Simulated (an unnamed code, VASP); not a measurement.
AlN in VASP and in the unnamed code

File INCAR:

```
PREC = Accurate ; ENCUT = 520
EDIFF = 1E-6 ; ISMEAR = 0
SIGMA = 0.05 ; LREAL = False
LASPH = True ; NELM = 60
ALGO = Normal ; ISIF = 2
LWAVE = False ; LCHARG = True
GGA = CA ; LELF = True
LVHAR = True ; NBANDS = 16
```

Contents of KPOINTS:

```
Automatic mesh
0
Gamma
  9 9 6
```

Contents of POSCAR:

```
AlN
1.0
    3.1939629070      0.0000000000      0.0000000000
   -1.5969814535      2.7660530162      0.0000000000
    0.0000000000      0.0000000000      3.9981702366
Al N
2 2
Direct
    0.3333333333      0.6666666667      0.7554689695
    0.6666666667      0.3333333333      0.2554689695
    0.3333333333      0.6666666667      0.2394651809
    0.6666666667      0.3333333333      0.7394651809
```

Input for the unnamed code:

```yaml
crystal:
  lattice:
    - [3.193962907, 0.0, 0.0]
    - [-1.5969814535, 2.7660530162, 0.0]
    - [0.0, 0.0, 3.9981702366]
  atoms:
    - { symbol: Al, position: [0.3333333333, 0.6666666667, 0.7554689695] }
    - { symbol: Al, position: [0.6666666667, 0.3333333333, 0.2554689695] }
    - { symbol: "N", position: [0.3333333333, 0.6666666667, 0.2394651809] }
    - { symbol: "N", position: [0.6666666667, 0.3333333333, 0.7394651809] }
basis:
  ecutwfc: 520.0
kpoints:
  mp_grid: { grid: [9, 9, 6] }
hamiltonian:
  xc: lda
  pseudopotentials: { kind: paw, paw: { folder: soft_1 } }
scf:
  occupations: { method: gaussian, width: 0.05 }
output:
  forces: true
  stress: true
  eigenvalues: true
  write_density: true
  write_potential: true
  elf: true
  volumetric_format: npy
```

Change from the starting cell: mode 4 frozen in at -0.043 Å, equal normal strain along x, y and z -0.0250.

Alike in both runs: task single point; functional LDA; k mesh 9 × 9 × 6; occupations gaussian, width 0.05 eV; no spin polarisation.

|  | VASP | unnamed code |
| --- | --- | --- |
| version | VASP 6.6.1 | unnamed code |
| potentials or method | VASP PAW LDA potentials, release 64 (Al, N), cutoff 520 eV | scalar-relativistic, plane waves, PAW |
| valence electrons in the cell | 16 | 16 |

|  | VASP | unnamed code | unnamed code less VASP |
| --- | --- | --- | --- |
| gap on the k mesh at the Fermi level (eV) | 4.13 | 4.14 | +0.018 |
| least direct gap on the mesh (eV) | 4.20 | 4.19 | -0.010 |
| pressure (GPa) | 21.4 | 20.4 | -0.96 |
| traceless stress, the component that is largest in VASP (GPa) | -0.29 | -0.14 | +0.149 |
| rms of the force components (eV/Å) | 0.203 | 0.195 | -0.0074 |

LDA's correlation is that of Perdew and Zunger in VASP and of Perdew and Wang (1992) in the unnamed code. Atom by atom the forces differ by 0.007 eV/Å (rms over components).

Time and hardware:

- unnamed code: 1.3 s of wall time on 1 thread of an AMD EPYC 9R45 (Zen 5), started by `dft run input.yaml --threads 1 --pin off --max-ram 2048MiB --backend cpu --events-out ev --progress --plain --runs-dir out`.

Each time is that of a single run on a shared host, so it is rough. A time includes anything else that the run computed. The unnamed code was a development build.
